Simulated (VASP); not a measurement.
Set up this calculation in VASP 6.6.1, as the native input.

| Item | Value |
| --- | --- |
| Task | single point |
| Functional | revPBE |
| Dispersion | D3(BJ) |
| Potentials or basis | VASP PAW PBE potentials, release 64 (Ga_d, N) |
| Cutoff | 520 eV |
| k mesh | 12 × 12 × 1 |
| Occupations | gaussian, width 0.04 eV |
| Spin | no spin polarisation |
| Dipole correction | yes |
| Further INCAR settings | ALGO = Normal; EDIFF = 1e-06; NBANDS = 16; NELMDL = -8 |

The structure of GaN lies in POSCAR:

```
GaN
1.0
    3.2169218122      0.0000000000      0.0000000000
   -1.6084609061      2.7859360113      0.0000000000
    0.0000000000      0.0000000000     21.9577200715
Ga N
1 1
Direct
    1.0000000000      0.0000000000      0.6577660016
    0.3333333333      0.6666666667      0.6644316211
```

These files were run (other wordings do the same):

INCAR

```
SYSTEM = GaN
ALGO     = Normal         ! electronic algorithm
DIPOL    = 0.5 0.5 0.661
EDIFF    = 1E-6           ! SCF threshold, eV
ENCUT    = 520            ! plane-wave cutoff, eV
GGA      = RE             ! functional
GGA_COMPAT= .False.      
IDIPOL   = 3            
ISIF     = 2              ! what is computed and relaxed
ISMEAR   = 0              ! smearing method
IVDW     = 12             ! dispersion correction
LASPH    = .True.         ! aspherical terms in the spheres
LCHARG   = .True.         ! write CHGCAR
LDIPOL   = .True.       
LELF     = .True.         ! ELF
LREAL    = .False.        ! projectors in reciprocal space
LVACPOTAV= .True.       
LVHAR    = .True.       
LWAVE    = .False.        ! write WAVECAR
NBANDS   = 16             ! bands
NELM     = 120            ! most SCF steps
NELMDL   = -8           
PREC     = Accurate       ! precision mode
SIGMA    = 0.04           ! smearing width, eV
```

KPOINTS

```
k-points
0
Gamma
  12 12 1
  0 0 0
```

Potentials or basis: VASP PAW PBE potentials, release 64 (Ga_d, N).

The run is started by

```console
$ cat potpaw_PBE.64/Ga_d/POTCAR potpaw_PBE.64/N/POTCAR > POTCAR
$ mpirun -np 1 vasp_std > vasp.out
```

Results of the run:

- Largest force: 0.499 eV/Å
- Band gap on the k mesh: 2.15 eV (least direct gap 2.41 eV)
- Dispersion energy per atom: -0.179 eV

Caveat: the PAW data sets were made with another functional, which shifts forces and pressure a little.

It took 88 s on 1 thread of Intel(R) Xeon(R) Platinum 8259CL CPU @ 2.50GHz (Skylake/Cascade Lake), with other jobs on the host, peak memory 0.31 GiB.
